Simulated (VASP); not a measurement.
# MgS (F-43m) in VASP: single point with LDA

Aim: the single point of MgS with LDA.

All numbers are computed with VASP 6.6.1; they aren't measurements. Logs are shortened: lines on timing, memory, paths and dates and some standing lists are left out, and cuts for length are marked.

**1. The cell of the first run**

Symmetry: F-43m, No. 216, cubic system. Conventional cell: a = 5.594 Å, b = 5.594 Å, c = 5.594 Å, α = 90.00°, β = 90.00°, γ = 90.00°. Mg (site symmetry -43m) has 4 S at 2.42 Å within 3.2 Å. Within 3.2 Å of S (site symmetry -43m) lie 4 Mg at 2.42 Å.

**2. Single point, LDA**

The input, INCAR:

```
PREC     = Accurate       # precision mode
ENCUT    = 600            # plane-wave cutoff, eV
EDIFF    = 1E-6           # SCF threshold, eV
ISMEAR   = 0              # smearing method
SIGMA    = 0.02           # smearing width, eV
LREAL    = False          # projectors in reciprocal space
LASPH    = True           # aspherical terms in the spheres
NELM     = 120            # most SCF steps
ALGO     = Normal         # electronic algorithm
ISIF     = 2              # what is computed and relaxed
LWAVE    = False          # write WAVECAR
LCHARG   = True           # write CHGCAR
GGA      = CA             # functional
LELF     = True           # ELF
LVHAR    = True         
NBANDS   = 11             # bands
GGA_COMPAT= False
```

The input, KPOINTS:

```
Automatic mesh
0
Gamma
  8 8 8
```

The input, POSCAR:

```
MgS
1.0
    0.0000000000      2.7969341207      2.7969341207
    2.7969341207      0.0000000000      2.7969341207
    2.7969341207      2.7969341207      0.0000000000
Mg S
1 1
Direct
    0.0000000000      0.0000000000      0.0000000000
    0.2500000000      0.2500000000      0.2500000000
```

Potentials or basis: VASP PAW LDA potentials, release 64 (Mg, S).

On the command line:

```bash
> cat potpaw_LDA.64/Mg/POTCAR potpaw_LDA.64/S/POTCAR > POTCAR
> mpirun -np 1 vasp_std > vasp.out
```

OUTCAR:

```text
PREC = Accurate
   ENCUT = 600
   EDIFF = 1E-6
   ISMEAR = 0
   LREAL = False
   LASPH = True
   NELM = 120
   ISIF = 2
   GGA = CA

 ion  position               nearest neighbor table
   1  0.000  0.000  0.000-   2 2.42   2 2.42   2 2.42   2 2.42
   2  0.250  0.250  0.250-   1 2.42   1 2.42   1 2.42   1 2.42

  LATTYP: Found a face centered cubic cell.
 ALAT       =     5.5938682414

  Lattice vectors:

 A1 = (   0.0000000000,   2.7969341207,   2.7969341207)
 A2 = (   2.7969341207,   0.0000000000,   2.7969341207)
 A3 = (   2.7969341207,   2.7969341207,   0.0000000000)

Analysis of symmetry for initial positions (statically):
=====================================================================
 Subroutine PRICEL returns:
 Original cell was already a primitive cell.

 Routine SETGRP: Setting up the symmetry group for a
 face centered cubic supercell.

 Subroutine GETGRP returns: Found 24 space group operations
 (whereof 24 operations were pure point group operations)
 out of a pool of 48 trial point group operations.

The static configuration has the point symmetry T_d .

Analysis of symmetry for dynamics (positions and initial velocities):
=====================================================================
 Subroutine PRICEL returns:
 Original cell was already a primitive cell.

 Routine SETGRP: Setting up the symmetry group for a
 face centered cubic supercell.

 Subroutine GETGRP returns: Found 24 space group operations
 (whereof 24 operations were pure point group operations)
 out of a pool of 48 trial point group operations.

The dynamic configuration has the point symmetry T_d .

 Subroutine INISYM returns: Found 24 space group operations
 (whereof 24 operations are pure point group operations),
 and found     1 'primitive' translations

----------------------------------------------------------------------------------------

                                     Primitive cell

  volume of cell :      43.7599

  direct lattice vectors                    reciprocal lattice vectors
     0.000000000  2.796934121  2.796934121    -0.178767171  0.178767171  0.178767171
     2.796934121  0.000000000  2.796934121     0.178767171 -0.178767171  0.178767171
     2.796934121  2.796934121  0.000000000     0.178767171  0.178767171 -0.178767171

  length of vectors
     3.955462167  3.955462167  3.955462167     0.309633823  0.309633823  0.309633823

  position of ions in fractional coordinates (direct lattice)
     0.000000000  0.000000000  0.000000000
[... 81 lines left out ...]
   NSW    =      0    number of steps for IOM
   IBRION =     -1    ionic relax: 0-MD 1-quasi-New 2-CG
   NFREE  =      0    steps in history (QN), initial steepest desc. (CG)
   ISIF   =      2    stress and relaxation
   ISYM   =      2    0-nonsym 1-usesym 2-fastsym
   POTIM  = 0.5000    time-step for ionic-motion
   TEBEG  =    0.0;   TEEND  =   0.0 temperature during run
   PSTRESS=    0.0 pullay stress
   NELECT =       8.0000    total number of electrons
   NUPDOWN=      -1.0000    fix difference up-down
   EMIN   =  10.00;   EMAX   =-10.00  energy-range for DOS
   EFERMI =   0.00;   METHOD = LEGACY
   ISMEAR =     0;   SIGMA  =   0.02  broadening in eV -4-tet -1-fermi 0-gaus
   EFERMI_NEDOS =   21; number of points for ismear=-14 and -15
   IALGO  =     38    algorithm
   IMIX   =      4    mixing-type and parameters
     AMIX     =   0.40;   BMIX     =  1.00
     AMIX_MAG =   1.60;   BMIX_MAG =  1.00
  volume/ion in A,a.u.               =      21.88       147.65
  Fermi-wavevector in a.u.,A,eV,Ry     =   0.929136  1.755812 11.745822  0.863294
  Thomas-Fermi vector in A             =   2.055387
   LORBIT       =      0    0 simple, 1 ext, 2 COOP (PROOUT), +10 PAW based schemes
   GGA     = CA    functional components
   LHFCALC =     F    Hartree Fock is set to
   AEXX    =    0.0000 exact exchange contribution
   IVDW    =     0    specifies the selected vdW correction
   LEPSILON=     F    determine dielectric tensor
   LRPA    =     F    only Hartree local field effects (RPA)
 non-spin polarized calculation
 Gauss-broadening in eV      SIGMA  =   0.02
  energy-cutoff  :      600.00
  volume of cell :       43.76
 maximum number of plane-waves:      1476
   NGX = 15   NGY = 15   NGZ = 15

 number of electron       7.9999999 magnetization

 Free energy of the ion-electron system (eV)
  ---------------------------------------------------
  ext. energy  EPLUGINS =         0.00000000
  ---------------------------------------------------
  free energy    TOTEN  =        -9.39389685 eV

  energy without entropy =       -9.39389685  energy(sigma->0) =       -9.39389685

 E-fermi :   1.2784     XC(G=0):  -8.8999

 val. band max:        1.1267721050   @ k =   0.0000   0.0000   0.0000
 cond. band min:       4.5036380576   @ k =   0.0000   0.0000   0.0000
 fundamental gap:      3.3768659526
 Fermi energy:         1.2784396691

 k-point     1 :       0.0000    0.0000    0.0000
  band No.  band energies     occupation
      1     -10.2347      2.00000
      2       1.1268      2.00000
      3       1.1268      2.00000
      4       1.1268      2.00000
      5       4.5036      0.00000
      6       8.9861      0.00000
      7       8.9861      0.00000
      8       8.9861      0.00000
      9      11.9431      0.00000
     10      11.9431      0.00000
     11      14.7805      0.00000
[... 309 lines left out ...]
 k-point    24 :      -0.3750    0.2500    0.1250
  band No.  band energies     occupation
      1      -9.3528      2.00000
      2      -1.8354      2.00000
      3      -0.2642      2.00000
      4       0.4329      2.00000
      5       7.0339      0.00000
      6       7.5270      0.00000
      7       9.8701      0.00000
      8       9.9054      0.00000
      9      12.5180      0.00000
     10      13.9614      0.00000
     11      15.4397      0.00000

 [... further k-points ...]
[... 5 lines left out ...]
  --------------------------------------------------------------------------------------
  -------------------------------------------------------------------------------------
  Total       -0.0886242     -0.0886242     -0.0886242      0.0000000     -0.0000000     -0.0000000
  in kB       -3.2447860     -3.2447860     -3.2447860      0.0000000     -0.0000000     -0.0000000
  external PRESSURE =      -3.2447860 kB  Pullay stress =       0.0000000 kB

 VOLUME and BASIS-vectors are now :
 -----------------------------------------------------------------------------
  energy-cutoff  :      600.00
  volume of cell :       43.76
      direct lattice vectors                 reciprocal lattice vectors
     0.000000000  2.796934121  2.796934121    -0.178767171  0.178767171  0.178767171
     2.796934121  0.000000000  2.796934121     0.178767171 -0.178767171  0.178767171
     2.796934121  2.796934121  0.000000000     0.178767171  0.178767171 -0.178767171

 POSITION                                       TOTAL-FORCE (eV/Angst)
 -----------------------------------------------------------------------------------
      0.00000      0.00000      0.00000        -0.000000     -0.000000     -0.000000
      1.39847      1.39847      1.39847         0.000000      0.000000      0.000000
 -----------------------------------------------------------------------------------
    total drift:                                0.000000      0.000000      0.000000

  FREE ENERGIE OF THE ION-ELECTRON SYSTEM (eV)
  ---------------------------------------------------
  free  energy   TOTEN  =        -9.3938968462 eV

  energy  without entropy=       -9.3938968462  energy(sigma->0) =       -9.39389685
```

It took 22 s on 1 thread of Intel Xeon 8481C, shared host; peak memory 0.16 GiB.

Results:

* Free energy: -9.3939 eV
* Pressure: -0.3 GPa
* Band gap on the k mesh: 3.38 eV

A k mesh can miss the band edges.
